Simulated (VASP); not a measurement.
# MoS2: single point with PBEsol

System: MoS2, a slab with vacuum.

```
CELL_PARAMETERS angstrom
3.22747 0.00000 0.00000
-1.61373 2.79507 0.00000
0.00000 0.00000 36.02650
ATOMIC_POSITIONS crystal
Mo 0.00000 0.00000 0.23717
Mo 0.00000 0.00000 0.41239
Mo 0.00000 0.00000 0.58761
Mo 0.00000 0.00000 0.76283
S 0.33333 0.66667 0.19430
S 0.66667 0.33333 0.28005
S 0.33333 0.66667 0.36952
S 0.66667 0.33333 0.45526
S 0.33333 0.66667 0.54474
S 0.66667 0.33333 0.63048
S 0.33333 0.66667 0.71995
S 0.66667 0.33333 0.80570
```

```yaml
Program: VASP 6.6.1
Task: single point
Functional: PBEsol
Potentials_or_basis: VASP PAW PBE potentials, release 64 (Mo_sv, S)
Cutoff: 400 eV
k_mesh: 6 × 6 × 1
Occupations: fermi-dirac, width 0.1 eV
Spin: no spin polarisation
Dipole_correction: yes
Further_INCAR_settings: ALGO = Normal; EDIFF = 1e-06; NBANDS = 64; NELMDL = -8
```

The largest force is 0.046 eV/Å and the band gap on the k mesh is zero (bands 52 and 53 overlap by 0.85 eV).

Forces in eV/Å, atoms in the order of the input:
```
Mo   0.000  0.000  0.046
Mo   0.000  0.000  0.002
Mo   0.000  0.000 -0.002
Mo   0.000  0.000 -0.046
S    0.000  0.000  0.005
S    0.000  0.000 -0.004
S    0.000  0.000 -0.002
S    0.000  0.000  0.000
S    0.000  0.000  0.000
S    0.000  0.000  0.002
S    0.000  0.000  0.004
S    0.000  0.000 -0.005
```

Levels at points of the mesh, in eV from the Fermi level:
```tsv
k point	band 49	band 50	band 51	band 52	band 53	band 54	band 55	band 56
(0.00, 0.00, 0.00)	-0.87	-0.55	-0.25	-0.25	-0.25	-0.23	-0.23	-0.21
(0.50, 0.00, 0.00)	-1.64	-1.59	-1.54	-1.51	1.02	1.02	1.03	1.03
```

Run time: 6.4 min on 1 thread of Intel Xeon 8481C, on a shared host, peak memory 0.37 GiB.

Caveat: the k points lie up to 0.37 Å⁻¹ apart, too coarse for converged energies and pressures of a metal; the PAW data sets were made with another functional, which shifts forces and pressure a little.
